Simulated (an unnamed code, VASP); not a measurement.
Sr in VASP and in the unnamed code

File POSCAR:

```
Sr
1.0
    0.0000000000      3.0423500000      3.0423500000
    3.0423500000      0.0000000000      3.0423500000
    3.0423500000      3.0423500000      0.0000000000
Sr
1
Direct
    0.0000000000      0.0000000000      0.0000000000
```

The input INCAR.step1:

```
SYSTEM = Sr
PREC = Accurate ; ENCUT = 520
EDIFF = 1E-5 ; ISMEAR = -1
SIGMA = 0.05 ; LREAL = .FALSE.
LASPH = .TRUE. ; NELM = 80
ALGO = Normal ; ISIF = 2
LWAVE = .TRUE. ; LCHARG = .FALSE.
NBANDS = 11 ; GGA = PE
```

Contents of INCAR.step2:

```
SYSTEM = Sr
PREC = Accurate ; ENCUT = 520
EDIFF = 1E-7 ; ISMEAR = -1
SIGMA = 0.05 ; LREAL = .FALSE.
LASPH = .TRUE. ; NELM = 80
ALGO = Normal ; ISIF = 2
LWAVE = .FALSE. ; LCHARG = .FALSE.
GGA = PE ; LHFCALC = .TRUE.
AEXX = 0.25 ; PRECFOCK = Normal
NBANDS = 11 ; ISTART = 1
```

Contents of KPOINTS:

```
Automatic mesh
0
G
  4 4 4
  0 0 0
```

Contents of input.yaml:

```yaml
crystal:
  lattice:
    - [0.0, 3.04235, 3.04235]
    - [3.04235, 0.0, 3.04235]
    - [3.04235, 3.04235, 0.0]
  atoms:
    - { symbol: Sr, position: [0.0, 0.0, 0.0] }
hamiltonian:
  xc: pbe0
  pseudopotentials: { kind: paw }
kpoints:
  mp_grid: { grid: [4, 4, 4] }
scf:
  occupations: { method: fermi_dirac, width: 0.05 }
  n_extra_bands: 6
output:
  forces: true
  stress: true
  eigenvalues: true
  dos: { projected: true, de: 0.05 }
```

Alike in both runs: functional PBE0; k mesh 4 × 4 × 4; occupations fermi-dirac, width 0.05 eV; no spin polarisation.

|  | VASP | unnamed code |
| --- | --- | --- |
| version | VASP 6.6.1 | unnamed code |
| potentials or method | VASP PAW PBE potentials, release 64 (Sr_sv) | unnamed-code PAW |
| plane-wave cutoff (eV) | 520 | 420 |
| valence electrons in the cell | 10 | 10 |
| task | single point | projected density of states |

|  | VASP | unnamed code | unnamed code less VASP |
| --- | --- | --- | --- |
| gap on the k mesh at the Fermi level (eV) | none | none | - |
| pressure (GPa) | 0.3 | 0.4 | +0.06 |

A gap of «none» marks a metal or a gap that the smearing closes. With one functional, cell and mesh, what is left measures potentials, basis and numerics.

The k mesh is coarse, so the values compare programs but aren't converged.

How long it took:

- unnamed code: 4.9 s of wall time on 2 threads of an Arm Neoverse V1, started by `dft run input.yaml --threads 2 --pin off --max-ram 5632MiB --backend cpu --events-out ev --progress --plain --runs-dir out`.

Each run was timed once on a host shared with other jobs, which can slow it. A time includes anything else that the run computed. The unnamed code was a development build. These times show the scale of the cost.
